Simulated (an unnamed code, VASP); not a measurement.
# One calculation of Al36O, two programs

```xyz
37
Lattice="0.0000 6.0584 6.0584 6.0584 0.0000 6.0584 8.0779 8.0779 0.0000" Properties=species:S:1:pos:R:3 pbc="T T T"
Al   -0.0789   -0.0296    0.0203
Al    1.9174    1.9663   -0.1021
Al    4.1179    4.1665   -0.1404
Al    6.0387    6.0877    0.0061
Al    1.9443   -0.0156    2.0002
Al    4.0408    1.9462    2.0850
Al    6.0772    4.0857    1.9834
Al    8.0790    6.0678    1.9344
Al    3.9930   -0.0371    4.0357
Al    6.0301    2.0649    3.9833
Al    8.0836    4.0580    3.9803
Al   10.1158    6.0673    3.9796
Al   -0.0642    1.9936    2.0005
Al    1.8983    4.0912    2.0841
Al    4.0357    6.1252    1.9842
Al    6.0180    8.1279    1.9342
Al    1.9854    2.0343    4.0592
Al    3.9906    4.0396    4.0652
Al    6.0637    6.1125    4.0082
Al    8.0991    8.1477    3.9898
Al    3.9614    2.0040    6.0998
Al    5.9819    4.0433    6.0459
Al    8.0767    6.1502    5.9949
Al   10.1055    8.1452    6.0209
Al   -0.0858    4.0426    4.0357
Al    2.0150    6.0787    3.9837
Al    4.0084    8.1320    3.9811
Al    6.0184   10.1650    3.9799
Al    1.9552    4.0098    6.0999
Al    3.9937    6.0306    6.0458
Al    6.1013    8.1258    5.9944
Al    8.0970   10.1554    6.0218
Al    3.9954    4.0437    8.1500
Al    6.0296    6.0789    8.0501
Al    8.0601    8.1084    8.0097
Al   10.0730   10.1211    8.0242
O     9.0910    3.0792    7.0211
```

Alike in both runs: functional PBE; k mesh 1 × 1 × 1; occupations methfessel-paxton of order 1, width 0.1 eV; no spin polarisation.

The unnamed code relaxed the structure, and its values are those at the end. VASP's run is a single point on that final structure, the one shown.

```csv
,VASP,unnamed code
version,VASP 6.6.1,unnamed code
potentials or method,"VASP PAW PBE potentials, release 64 (Al, O)",plane-wave PAW DFT
plane-wave cutoff (eV),520,420
valence electrons in the cell,114,114
```

VASP gave:

```
rms of the force components (eV/Å) : 0.005
```

Problem. Estimate the unnamed code's values.

Solution. rms of the force components (eV/Å): 0.003.

The unnamed code's warnings: smearing energy in gap.

The k mesh is coarse, so the values compare programs but aren't converged.

Cost of the runs:

- unnamed code: 27 s of wall time on 4 threads of an Intel Xeon Platinum 8375C (Ice Lake), started by `dft run input.yaml --threads 4 --pin off --max-ram 9420MiB --backend cpu --events-out ev --progress --plain --runs-dir out`.

Each time is that of a single run on a shared host, so it is rough. The unnamed code's time covers its whole relaxation, of 19 steps. The unnamed code was a development build. These times show the scale of the cost.
